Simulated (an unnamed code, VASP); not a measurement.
Two plane-wave programs on SnTe

File INCAR:

```
SYSTEM = SnTe
ALGO     = Normal         ! electronic algorithm
EDIFF    = 1E-6           ! SCF threshold, eV
EDIFFG   = -0.005         ! ionic threshold
ENCUT    = 600            ! plane-wave cutoff, eV
GGA      = PE             ! functional
IBRION   = 2              ! ionic algorithm
ISIF     = 3              ! what is computed and relaxed
ISMEAR   = -1             ! smearing method
LASPH    = .TRUE.         ! aspherical terms in the spheres
LCHARG   = .FALSE.        ! write CHGCAR
LREAL    = .FALSE.        ! projectors in reciprocal space
LWAVE    = .FALSE.        ! write WAVECAR
NELM     = 60             ! most SCF steps
NSW      = 60             ! ionic steps
PREC     = Accurate       ! precision mode
SIGMA    = 0.1            ! smearing width, eV
```

Contents of KPOINTS:

```
k-points
0
G
  12 12 12
  0 0 0
```

POSCAR

```
SnTe
1.0
    0.0000000000      2.8916353749      2.8916353749
    2.8916353749      0.0000000000      2.8916353749
    2.8916353749      2.8916353749      0.0000000000
Sn Te
1 1
Direct
    0.0000000000      0.0000000000      0.0000000000
    0.5000000000      0.5000000000      0.5000000000
```

Input for the unnamed code:

```yaml
crystal:
  lattice:
    - [0.0, 2.8916353749, 2.8916353749]
    - [2.8916353749, 0.0, 2.8916353749]
    - [2.8916353749, 2.8916353749, 0.0]
  atoms:
    - { symbol: Sn, position: [0.0, 0.0, 0.0] }
    - { symbol: Te, position: [0.5, 0.5, 0.5] }
kpoints:
  mp_grid: { grid: [12, 12, 12] }
scf:
  occupations: { method: fermi_dirac, width: 0.1 }
hamiltonian:
  xc: pbe
  pseudopotentials: { kind: paw }
output:
  forces: true
  stress: true
relax:
  f_tol: 0.005
  max_steps: 40
  cell: {}
```

Alike in both runs: task relaxation of cell and atoms; functional PBE; k mesh 12 × 12 × 12; occupations fermi-dirac, width 0.1 eV; no spin polarisation.

|  | VASP | unnamed code |
| --- | --- | --- |
| version | VASP 6.6.1 | unnamed code |
| potentials or method | VASP PAW PBE potentials, release 64 (Sn_d, Te) | PAW with the unnamed code's default frozen-core files, scalar-relativistic |
| plane-wave cutoff (eV) | 600 | 420 |
| valence electrons in the cell | 20 | 30 |

```csv
,VASP,unnamed code,unnamed code less VASP
relaxed volume (Å³/atom),32.88,32.89,+0.009
relaxed cell length with the largest relative difference (Å),4.531,4.531,+0.0004
```

VASP's potentials hold 20 valence electrons a cell and the unnamed code's 30, so a difference there can come from the potentials and not from the codes.

Spin-orbit coupling is off throughout. Noted on VASP's run: the volume moved by over 15 %.

How long it took:

- unnamed code: 14 s of wall time on 1 thread of an Intel Xeon 6975P-C (Granite Rapids), started by `dft run input.yaml --threads 1 --pin off --max-ram 3584MiB --backend cpu --events-out ev --progress --plain --runs-dir out`.

Each time is that of a single run on a host shared with other jobs, which can slow it. The unnamed code's time covers its whole relaxation, of 8 steps. The unnamed code was a development build.
